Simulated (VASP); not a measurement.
Set up this calculation in VASP 6.6.1, as the native input.

```yaml
Task: single point
Functional: PBEsol
Dispersion: D4
Potentials_or_basis: VASP PAW PBE potentials, release 64 (S, W_sv)
Cutoff: 400 eV
k_mesh: 12 × 12 × 1
Occupations: gaussian, width 0.04 eV
Spin: no spin polarisation
Dipole_correction: yes
Further_INCAR_settings: ALGO = Normal; EDIFF = 1e-06; NBANDS = 20; NELMDL = -8
```

The structure of WS2 lies in POSCAR:

```
WS2
1.0
    3.2016172111      0.0000000000      0.0000000000
   -1.6008086055      2.7726818380      0.0000000000
    0.0000000000      0.0000000000     25.9400000000
S W
2 1
Direct
    0.6666666667      0.3333333333      0.3001043011
    0.6666666667      0.3333333333      0.4191228126
    0.3333333333      0.6666666667      0.3596693351
```

One way to write it, as run:

INCAR

```
SYSTEM = WS2
ALGO = Normal
DIPOL = 0.5 0.5 0.360
EDIFF = 1E-6
ENCUT = 400
GGA = PS
GGA_COMPAT = .False.
IDIPOL = 3
ISIF = 2
ISMEAR = 0
IVDW = 13
LASPH = .True.
LCHARG = .True.
LDIPOL = .True.
LELF = .True.
LREAL = .False.
LVACPOTAV = .True.
LVHAR = .True.
LWAVE = .False.
NBANDS = 20
NELM = 120
NELMDL = -8
PREC = Accurate
SIGMA = 0.04
```

KPOINTS

```
k-points
0
Gamma
  12 12 1
  0 0 0
```

Potentials or basis: VASP PAW PBE potentials, release 64 (S, W_sv).

Launch:

```sh
$ cat potpaw_PBE.64/S/POTCAR potpaw_PBE.64/W_sv/POTCAR > POTCAR
$ mpirun -np 1 vasp_std > vasp.out
```

It gave:

The largest force is 0.067 eV/Å. The band gap on the k mesh is 1.57 eV (least direct gap 1.69 eV). The dispersion energy per atom is -0.168 eV.

Caveat: the PAW data sets were made with another functional, which shifts forces and pressure a little; spin-orbit coupling is left out, which moves the levels of the heavy elements.

It took 49 s on 1 thread of Intel(R) Xeon(R) 6975P-C (Granite Rapids) (shared host), peak memory 0.32 GiB.
